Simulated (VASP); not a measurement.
Si2Br3:

```
Si Br
1.0
     4.52678    0.00000    0.00000
    -2.26339    3.92030    0.00000
     0.00000    0.00000    8.03971
Si Br
2 3
Direct
  0.33333 0.66667 0.43266
  0.66667 0.33333 0.56734
  0.50000 0.00000 0.00000
  0.00000 0.50000 0.00000
  0.50000 0.50000 0.00000
```

The cell was generated, and may not be a known phase.

```yaml
Program: VASP 6.6.1
Task: relaxation of cell and atoms
Functional: PBE
Potentials_or_basis: VASP PAW PBE potentials, release 64 (Si, Br)
Cutoff: 600 eV
k_mesh: 6 × 6 × 2
Occupations: gaussian, width 0.1 eV
Spin: no spin polarisation
```

At the start: pressure 27.8 GPa; volume 28.54 Å³/atom.

Where does the relaxation end?

Over 49 steps the energy falls by 2131.6 meV/atom and the volume is 34.95 Å³/atom (+22.5 %); space group P-3m1 (No. 164, to 0.1 Å) before, P6/mmm (No. 191, to 0.1 Å).

Step by step:
| step | energy change (eV) | largest force (eV/Å) | pressure (GPa) | volume (Å³) |
| --- | --- | --- | --- | --- |
| 1 | 0.0000 | 2.2571 | 27.81 | 142.68 |
| 3 | -5.5366 | 1.0386 | -0.32 | 201.70 |
| 5 | -5.5410 | 0.9950 | -0.64 | 204.34 |
| 7 | -5.8300 | 0.3020 | -0.03 | 189.47 |
| 9 | -5.9965 | 0.0792 | -0.52 | 176.47 |
| 11 | -6.0109 | 0.1180 | -0.11 | 172.40 |
| 13 | -6.4767 | 0.4063 | 5.05 | 147.87 |
| 15 | -6.8402 | 0.1666 | 8.29 | 138.97 |
| 17 | -7.5025 | 1.4591 | 18.93 | 118.99 |
| 19 | -7.6608 | 1.0875 | 16.66 | 121.99 |
| 21 | -8.6690 | 0.7522 | 11.58 | 129.72 |
| 23 | -10.4056 | 0.0007 | 1.04 | 163.10 |
| 25 | -10.4955 | 0.1333 | -0.76 | 176.13 |
| 27 | -10.5129 | 0.1242 | -0.76 | 176.42 |
| 29 | -10.5869 | 0.0971 | 0.72 | 168.07 |
| 31 | -10.6340 | 0.0775 | 0.19 | 174.21 |
| 33 | -10.6424 | 0.0609 | 0.02 | 176.45 |
| 35 | -10.6430 | 0.0587 | -0.04 | 177.18 |
| 37 | -10.6448 | 0.0663 | 0.04 | 176.43 |
| 39 | -10.6463 | 0.0773 | 0.22 | 174.85 |
| 41 | -10.6468 | 0.0753 | 0.21 | 174.81 |
| 43 | -10.6489 | 0.0662 | 0.19 | 174.59 |
| 45 | -10.6529 | 0.0259 | 0.21 | 173.73 |
| 47 | -10.6573 | 0.0096 | -0.16 | 175.29 |
| 49 | -10.6579 | 0.0099 | -0.10 | 174.74 |

Final structure:
```cif
data_structure
_symmetry_space_group_name_H-M 'P 1'
_symmetry_Int_Tables_number 1
_cell_length_a 7.3159
_cell_length_b 7.3159
_cell_length_c 3.7698
_cell_angle_alpha 90.000
_cell_angle_beta 90.000
_cell_angle_gamma 120.000
_cell_volume 174.74
loop_
_atom_site_label
_atom_site_type_symbol
_atom_site_fract_x
_atom_site_fract_y
_atom_site_fract_z
_atom_site_occupancy
Si1 Si 0.33333 0.66667 0.50609 1
Si2 Si 0.66667 0.33333 0.49391 1
Br1 Br 0.50000 0.00000 0.00000 1
Br2 Br 0.00000 0.50000 0.00000 1
Br3 Br 0.50000 0.50000 0.00000 1
```

Caveat: the k points lie up to 0.83 Å⁻¹ apart in the final cell, too coarse for converged energies and pressures of a metal; the volume moved by over 15 % at a fixed basis, so the end points are rough; an odd number of electrons without spin polarisation forces a metal; a magnetic or distorted state may lie lower.

Run time: the PBE cell relaxation behind this (5 atoms in its input) took 24 min of wall time on one MPI rank of Intel Xeon Platinum 8488C (Sapphire Rapids). Command: `mpirun -np 1 vasp_std > vasp.out`. The host was shared, so the time is rough.
